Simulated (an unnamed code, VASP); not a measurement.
One calculation of SiO2, two programs

```
CELL_PARAMETERS angstrom
4.17730 0.00000 0.00000
0.00000 4.17730 0.00000
0.00000 0.00000 2.66520
ATOMIC_POSITIONS crystal
Si 0.00000 0.00000 0.00000
Si 0.50000 0.50000 0.50000
O 0.30590 0.30590 0.00000
O 0.19410 0.80590 0.50000
O 0.69410 0.69410 0.00000
O 0.80590 0.19410 0.50000
```

Alike in both runs: task relaxation of cell and atoms; functional PBE; k mesh 6 × 6 × 8; occupations fermi-dirac, width 0.02 eV; no spin polarisation.

```csv
,VASP,unnamed code
version,VASP 6.6.1,unnamed code
potentials or method,"VASP PAW PBE potentials, release 64 (Si, O), cutoff 600 eV","plane waves, PAW"
valence electrons in the cell,32,32
```

The unnamed code gave:

```
relaxed volume (Å³/atom)                                                      : 8.05
relaxed length of the cell vector where the two differ most in proportion (Å) : 2.690
```

Task: What did VASP give for the same quantities?

Result: Relaxed volume (Å³/atom): 8.04; relaxed length of the cell vector where the two differ most in proportion (Å): 2.693.

Time and hardware:

- unnamed code: 31 s of wall time on 1 thread of an Intel Xeon at 2.3 GHz.

Each run was timed once on a shared host, so it is rough. The unnamed code's time covers its whole relaxation, of 9 steps. The unnamed code was a development build. These times show the scale of the cost.
